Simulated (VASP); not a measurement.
# Si2BiTe5 (P3m1) in VASP: a series of runs, part 2 of 2

VASP 6.6.1.

## Step 3: Single point, PBE

This run uses another cell than the first one, of 30.13 Å³/atom.

INCAR

```
ALGO = Normal
EDIFF = 1E-6
ENCUT = 500
GGA = PE
GGA_COMPAT = False
ISIF = 2
ISMEAR = 0
LASPH = True
LCHARG = True
LELF = True
LREAL = False
LVHAR = True
LWAVE = False
NBANDS = 36
NELM = 120
PREC = Accurate
SIGMA = 0.1
```

KPOINTS

```
k-points
0
Gamma
  6 6 1
```

POSCAR

```
Si2BiTe5
1.0
    4.0117994307      0.0000000000      0.0000000000
   -2.0058997154      3.4743202219      0.0000000000
    0.0000000000      0.0000000000     17.2930613795
Si Bi Te
2 1 5
Direct
    0.0000000000      0.0000000000      0.7078696689
    0.3333333333      0.6666666667      0.1023660402
    0.0000000000      0.0000000000      0.3411941457
    0.6666666667      0.3333333333      0.6161753198
    0.3333333333      0.6666666667      0.7958760870
    0.0000000000      0.0000000000      0.0173896231
    0.6666666667      0.3333333333      0.1991757441
    0.3333333333      0.6666666667      0.4529533713
```

Potentials or basis: VASP PAW PBE potentials, release 64 (Si, Bi_d, Te).

The run is started by

```sh
$ cat potpaw_PBE.64/Si/POTCAR potpaw_PBE.64/Bi_d/POTCAR potpaw_PBE.64/Te/POTCAR > POTCAR
$ mpirun -np 1 vasp_std > vasp.out
```

OUTCAR:

```text
EDIFF = 1E-6
   ENCUT = 500
   GGA = PE
   ISIF = 2
   ISMEAR = 0
   LASPH = True
   LREAL = False
   NELM = 120
   PREC = Accurate

 ion  position               nearest neighbor table
   1  0.000  0.000  0.708-   5 2.77   5 2.77   5 2.77   4 2.81   4 2.81   4 2.81
   2  0.333  0.667  0.102-   6 2.74   6 2.74   6 2.74   7 2.86   7 2.86   7 2.86
   3  0.000  0.000  0.341-   8 3.02   8 3.02   8 3.02   7 3.38   7 3.38   7 3.38
[... 471 lines left out ...]
  Total        0.0145193      0.0145193      0.1775394     -0.0000000      0.0000000      0.0000000
  in kB        0.0965109      0.0965109      1.1801154     -0.0000000      0.0000000      0.0000000
  external PRESSURE =       0.4577124 kB  Pullay stress =       0.0000000 kB

 VOLUME and BASIS-vectors are now :
 -----------------------------------------------------------------------------
  energy-cutoff  :      500.00
  volume of cell :      241.04
      direct lattice vectors                 reciprocal lattice vectors
     4.011799431  0.000000000  0.000000000     0.249264705  0.143913044  0.000000000
    -2.005899715  3.474320222  0.000000000     0.000000000  0.287826089  0.000000000
     0.000000000  0.000000000 17.293061379     0.000000000  0.000000000  0.057826661

 POSITION                                       TOTAL-FORCE (eV/Angst)
 -----------------------------------------------------------------------------------
      0.00000      0.00000     12.24123         0.000000     -0.000000     -0.070911
     -0.00000      2.31621      1.77022         0.000000     -0.000000      0.048575
      0.00000      0.00000      5.90029         0.000000     -0.000000     -0.123411
      2.00590      1.15811     10.65556        -0.000000      0.000000      0.019572
     -0.00000      2.31621     13.76313        -0.000000     -0.000000      0.075479
      0.00000      0.00000      0.30072         0.000000     -0.000000     -0.078414
      2.00590      1.15811      3.44436        -0.000000     -0.000000      0.059818
     -0.00000      2.31621      7.83295         0.000000     -0.000000      0.069291
 -----------------------------------------------------------------------------------
    total drift:                               -0.000000     -0.000000     -0.000256

  FREE ENERGIE OF THE ION-ELECTRON SYSTEM (eV)
  ---------------------------------------------------
  free  energy   TOTEN  =       -30.2236040183 eV

  energy  without entropy=      -30.2030637997  energy(sigma->0) =      -30.21333391
```

OSZICAR:

```text
N       E                     dE             d eps       ncg     rms          rms(c)
DAV:   1     0.334416766573E+03    0.33442E+03   -0.20631E+04   504   0.122E+03
DAV:   2     0.247209816145E+01   -0.33194E+03   -0.32143E+03   584   0.264E+02
DAV:   3    -0.292888515519E+02   -0.31761E+02   -0.30936E+02   632   0.886E+01
DAV:   4    -0.304768449854E+02   -0.11880E+01   -0.11806E+01   652   0.194E+01
DAV:   5    -0.305251998091E+02   -0.48355E-01   -0.48327E-01   768   0.388E+00    0.124E+01
DAV:   6    -0.303450185129E+02    0.18018E+00   -0.13962E+00   648   0.601E+00    0.782E+00
DAV:   7    -0.310095993926E+02   -0.66458E+00   -0.96244E+00   672   0.800E+00    0.415E+00
DAV:   8    -0.302448438955E+02    0.76476E+00   -0.63840E+00   644   0.606E+00    0.820E-01
DAV:   9    -0.302203404988E+02    0.24503E-01   -0.27361E-01   628   0.230E+00    0.621E-01
DAV:  10    -0.302237827175E+02   -0.34422E-02   -0.62012E-02   584   0.907E-01    0.545E-01
DAV:  11    -0.302235763661E+02    0.20635E-03   -0.30666E-03   732   0.269E-01    0.482E-01
DAV:  12    -0.302236318435E+02   -0.55477E-04   -0.71427E-04   608   0.134E-01    0.201E-01
DAV:  13    -0.302235896501E+02    0.42193E-04   -0.87097E-04   628   0.146E-01    0.733E-02
DAV:  14    -0.302236038274E+02   -0.14177E-04   -0.19766E-04   600   0.502E-02    0.572E-02
DAV:  15    -0.302236040183E+02   -0.19097E-06   -0.50315E-06   692   0.117E-02
   1 F= -.30223604E+02 E0= -.30213334E+02  d E =-.205402E-01
```

It took 2.3 min on 1 thread of Intel Xeon 8481C, shared host; peak memory 0.35 GiB.

Results:

```yaml
Free_energy: -30.2236 eV
Pressure: 0.0 GPa
Largest_force: 0.123 eV/Å
Band_gap_on_the_k_mesh: zero (an odd number of electrons rules out a gap without spin polarisation)
```

Forces on the atoms (eV/Å):
```
Si   0.000  0.000 -0.071
Si   0.000  0.000  0.049
Bi   0.000  0.000 -0.123
Te   0.000  0.000  0.020
Te   0.000  0.000  0.075
Te   0.000  0.000 -0.078
Te   0.000  0.000  0.060
Te   0.000  0.000  0.069
```

Levels at points of the mesh, in eV from the Fermi level:
```csv
k point,band 24,band 25,band 26,band 27,band 28,band 29
"(0.00, 0.00, 0.00)",-0.65,-0.42,-0.42,0.52,0.84,1.66
"(0.50, 0.00, 0.00)",-1.12,-0.97,-0.65,-0.59,-0.33,1.16
```

Caveat: the k points lie up to 0.36 Å⁻¹ apart, too coarse for converged energies and pressures of a metal; spin-orbit coupling is left out, which moves the levels of the heavy elements; this functional lacks dispersion, which binds layers or chains, so the pressure and a relaxed spacing across them are unreliable; an odd number of electrons without spin polarisation forces a metal; a magnetic or distorted state may lie lower.
